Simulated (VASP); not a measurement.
Write the native input for VASP 6.6.1 that does the following.

* Task: single point
* Functional: PBE
* Potentials or basis: VASP PAW PBE potentials, release 64 (O, Cd, Se)
* Cutoff: 600 eV
* k mesh: 8 × 8 × 1
* Occupations: fermi-dirac, width 0.02 eV
* Spin: no spin polarisation
* Dipole correction: no
* Further INCAR settings: ALGO = Normal; EDIFF = 1e-06; NBANDS = 26

The structure of Cd2SeO lies in POSCAR:

```
Cd2SeO
1.0
    4.0169407250      0.0000000000      0.0000000000
    0.0000000000      4.0169407250      0.0000000000
    0.0000000000      0.0000000000      5.3610941230
O Cd Se
1 2 1
Direct
    0.0000000000      0.0000000000      0.0000000000
    0.0000000000      0.5000000000      0.8125683485
    0.5000000000      0.0000000000      0.1874316515
    0.5000000000      0.5000000000      0.5000000000
```

The input as run:

INCAR

```
SYSTEM = Cd2SeO
  ALGO = Normal
  EDIFF = 1E-6
  ENCUT = 600
  GGA = PE
  GGA_COMPAT = .FALSE.
  ISIF = 2
  ISMEAR = -1
  LASPH = .TRUE.
  LCHARG = .FALSE.
  LREAL = .FALSE.
  LWAVE = .FALSE.
  NBANDS = 26
  NELM = 120
  PREC = Accurate
  SIGMA = 0.02
```

KPOINTS

```
k-points
0
G
  8 8 1
  0 0 0
```

Potentials or basis: VASP PAW PBE potentials, release 64 (O, Cd, Se).

Run with:

```sh
$ cat potpaw_PBE.64/O/POTCAR potpaw_PBE.64/Cd/POTCAR potpaw_PBE.64/Se/POTCAR > POTCAR
$ mpirun -np 1 vasp_std > vasp.out
```

It gave:

- Pressure: 3.8 GPa
- Largest force: 0.332 eV/Å
- Band gap on the k mesh: zero (filled and empty bands touch)

Caveat: the k points lie up to 1.17 Å⁻¹ apart, too coarse for converged energies, forces and pressures; semilocal functionals underestimate gaps, and a narrow one can read as zero.

Wall time 56 s on 1 thread of Intel Xeon 8481C, on a shared host, peak memory 0.23 GiB.
